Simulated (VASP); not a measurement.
Runs of VASP 6.6.1 on AgI. The structure is that of space group F-43m (No. 216), or close to it. The cells are those of the table. 

```tsv
task	level	spin	cell	k mesh	cutoff (eV)	smearing	gap on the mesh (eV)	pressure (GPa)
single point	PBE	collinear, zero start	a = 4.642 Å, angles 60.0°, 2 atoms	4 × 4 × 4	500	gaussian 0.1 eV	1.34	0.9
single point	r2SCAN+D4	off	a = 4.642 Å, angles 60.0°, 2 atoms	4 × 4 × 4	550	gaussian 0.1 eV	1.79	(a)
relaxation of the atoms	PBE+D3(BJ)	off	atoms relaxed from a = 4.642 Å, angles 60.0°, 2 atoms	4 × 4 × 4	450	gaussian 0.1 eV	1.34	-0.8
single point	r2SCAN	off	a = 4.642 Å, angles 60.0°, 2 atoms	4 × 4 × 4	550	gaussian 0.1 eV	1.79	(b)
single point	PBEsol	off	a = 4.642 Å, angles 60.0°, 2 atoms	6 × 6 × 6	500	fermi-dirac 0.0861733 eV	1.21	-1.6
single point	r2SCAN	off	a = 4.777 Å, angles 60.0°, 2 atoms	4 × 4 × 4	550	gaussian 0.1 eV	1.80	-1.9
```

Alike in all rows: potentials or basis VASP PAW PBE potentials, release 64 (Ag, I).

Question: Estimate the missing entries.

Answer: (a) -0.4; (b) 0.2.

Caveats: spin-orbit coupling is left out, which moves the levels of the heavy elements; the PAW data sets were made with another functional, which shifts forces and pressure a little (at least some runs); the relaxation stopped at its first step, so nothing moved (at least some runs).

A k mesh can miss the band edges, and the runs leave out spin-orbit coupling on Ag, I.

Wall time of the runs with 2 atoms in the input: PBE+D3(BJ) relaxation, 7 s; PBEsol single point, 20 s; PBE single point, 26 s; r2SCAN+D4 single point, 56 s; r2SCAN single point (2 runs), 55 to 62 s each. They ran on one MPI rank of AMD EPYC 7R13 (Zen 3). Launch command: `mpirun -np 1 vasp_std > vasp.out`. This isn't a like-for-like benchmark. The hosts were shared, so the times are rough.
